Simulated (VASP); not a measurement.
Input of a VASP 6.6.1 run:

The input INCAR:

```
PREC = Accurate
ENCUT = 520
EDIFF = 1E-6
ISMEAR = -1
SIGMA = 0.05
LREAL = F
LASPH = T
NELM = 120
ALGO = Normal
ISIF = 2
LWAVE = F
LCHARG = F
LDIPOL = T
IDIPOL = 3
DIPOL = 0.5 0.5 0.500
GGA = PE
IVDW = 12
NBANDS = 16
EFIELD = 0.05
GGA_COMPAT = F
NELMDL = -8
```

KPOINTS

```
regular mesh
0
Gamma
  6 6 1
```

The input POSCAR:

```
MgSe
1.0
    3.8544390642      0.0000000000      0.0000000000
    1.9272195321      3.3380421470      0.0000000000
    0.0000000000      0.0000000000     20.7207044760
Mg Se
2 2
Direct
    0.0000000000      0.0000000000      0.3860872592
    0.6666666667      0.6666666667      0.5379709136
    0.3333333333      0.3333333333      0.4620290864
    0.0000000000      0.0000000000      0.6139127408
```

Potentials or basis: VASP PAW PBE potentials, release 64 (Mg, Se).

Launch:

```console
$ cat potpaw_PBE.64/Mg/POTCAR potpaw_PBE.64/Se/POTCAR > POTCAR
$ mpirun -np 1 vasp_std > vasp.out
```

Problem. Estimate the largest force.

Solution. 1.285 eV/Å.

Problem. Predict the dispersion energy per atom.

Solution. -0.242 eV.

Forces on the atoms (eV/Å):
```
Mg   0.000  0.000  0.677
Mg   0.000  0.000  1.254
Se   0.000  0.000 -1.285
Se   0.000  0.000 -0.646
```

The PBE+D3(BJ) single point behind this (4 atoms in its input) needed 1.9 min of wall time on one MPI rank of Intel Xeon 8481C. The host was shared, so the time is rough.
